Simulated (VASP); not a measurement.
Be2WN3, 6 atoms in the cell. Symmetry: Cmmm, No. 65, orthorhombic system. Conventional cell: a = 4.259 Å, b = 8.449 Å, c = 2.907 Å, α = 90.00°, β = 90.00°, γ = 90.00°. Be (site symmetry m2m) has 5 N at 1.63 to 2.14 Å within 2.2 Å. Within 2.7 Å of W (site symmetry mmm) lie 6 N at 2.03 to 2.13 Å. N (site symmetry mmm) has 4 Be at 1.88 Å and 2 W at 2.13 Å within 2.5 Å. N (site symmetry m2m) has 3 Be at 1.63 to 2.14 Å and 2 W at 2.03 Å within 2.2 Å. The cell was built from a structure type or drawn by symmetry, and may not be a known phase.

- Program: VASP 6.6.1
- Task: single point
- Functional: PBE
- Potentials or basis: VASP PAW PBE potentials, release 64 (Be, W_sv, N)
- Cutoff: 600 eV
- k mesh: 3 × 3 × 4
- Occupations: gaussian, width 0.15 eV
- Spin: no spin polarisation
- Dipole correction: no
- Further INCAR settings: ALGO = Normal; EDIFF = 1e-06; NBANDS = 26

Potentials or basis: VASP PAW PBE potentials, release 64 (Be, W_sv, N).

Command:

```sh
$ cat potpaw_PBE.64/Be/POTCAR potpaw_PBE.64/W_sv/POTCAR potpaw_PBE.64/N/POTCAR > POTCAR
$ mpirun -np 1 vasp_std > vasp.out
```

Hardware: 1 thread of Intel Xeon 8259CL (shared host).

Problem. How long does it take, and how much memory?

Solution. Wall time 37 s on 1 thread of Intel Xeon 8259CL, on a shared host, peak memory 0.2 GiB. Counts: scf iterations 15, k points 12.
